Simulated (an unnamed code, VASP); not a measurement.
# Al2Ga3Sb5 in VASP and in the unnamed code

```xyz
10
Lattice="-2.1991 2.1991 15.5423 2.1991 -2.1991 15.5423 2.1991 2.1991 -15.5423" Properties=species:S:1:pos:R:3 pbc="T T T"
Al    0.0000    2.1991   10.8811
Al    0.0000    2.1991    4.6612
Ga    2.1991    0.0000    7.7712
Ga    2.1991    0.0000   13.9934
Ga    2.1991    0.0000    1.5489
Sb    0.0000    0.0000   21.7595
Sb    0.0000    0.0000    9.3251
Sb    0.0000    0.0000   27.9800
Sb    0.0000    0.0000   15.5423
Sb    0.0000    0.0000    3.1046
```

Alike in both runs: task single point; functional PBE; k mesh 6 × 6 × 6; occupations gaussian, width 0.1 eV; no spin polarisation.

|  | VASP | unnamed code |
| --- | --- | --- |
| version | VASP 6.6.1 | unnamed code |
| potentials or method | VASP PAW PBE potentials, release 64 (Al, Ga_d, Sb) | scalar-relativistic, plane waves, PAW |
| plane-wave cutoff (eV) | 520 | 420 |
| valence electrons in the cell | 70 | 120 |

```tsv
	VASP	unnamed code	unnamed code less VASP
gap on the k mesh at the Fermi level (eV)	0.24	0.24	-0.001
least direct gap on the mesh (eV)	0.24	0.24	-0.001
pressure (GPa)	0.1	0.0	-0.11
traceless stress, the component that is largest in VASP (GPa)	-0.13	-0.12	+0.001
```

VASP's potentials hold 70 valence electrons a cell and the unnamed code's 120, so a difference there can come from the potentials and not from the codes.

Neither program's run includes spin-orbit coupling.

Time and hardware:

|  | VASP | unnamed code |
| --- | --- | --- |
| wall time | not given | 12 s |
| run on | 1 core | 4 threads |
| processor | Intel Xeon Platinum 8488C (Sapphire Rapids) | Intel Xeon Platinum 8488C (Sapphire Rapids) |
| launch command | `mpirun -np 1 vasp_std > vasp.out` | `dft run input.yaml --threads 4 --pin off --max-ram 8192MiB --backend cpu --events-out ev --progress --plain --runs-dir out` |

Each time is that of a single run on a host shared with other jobs, which can slow it. A time includes anything else that the run computed. The unnamed code was a development build.
